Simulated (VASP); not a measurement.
A run of VASP 6.6.1:

File INCAR:

```
SYSTEM = Ti
PREC = Accurate
ENCUT = 500
EDIFF = 1E-6
ISMEAR = -1
SIGMA = 0.05
LREAL = .FALSE.
LASPH = .TRUE.
NELM = 120
ALGO = Normal
ISIF = 2
LWAVE = .FALSE.
LCHARG = .TRUE.
GGA = PS
LELF = .TRUE.
LVHAR = .TRUE.
NBANDS = 19
GGA_COMPAT = .FALSE.
```

KPOINTS

```
regular mesh
0
G
  14 14 8
  0 0 0
```

Contents of POSCAR:

```
Ti
1.0
    2.9794978390      0.0000000000      0.0000000000
   -1.4897489195      2.5803208191      0.0000000000
    0.0000000000      0.0000000000      4.6860000000
Ti
2
Direct
    0.3333333333      0.6666666667      0.2500000000
    0.6666666667      0.3333333333      0.7500000000
```

Potentials or basis: VASP PAW PBE potentials, release 64 (Ti_sv).

The run is started by

```sh
$ cat potpaw_PBE.64/Ti_sv/POTCAR > POTCAR
$ mpirun -np 1 vasp_std > vasp.out
```

Hardware: 1 thread of Intel(R) Xeon(R) Processor (Emerald Rapids), with other jobs on the host.

Estimate the wall time of this run.

It took 50 s on 1 thread of Intel(R) Xeon(R) Processor (Emerald Rapids) (shared host), peak memory 0.2 GiB. Counts: scf iterations 13, k points 120.
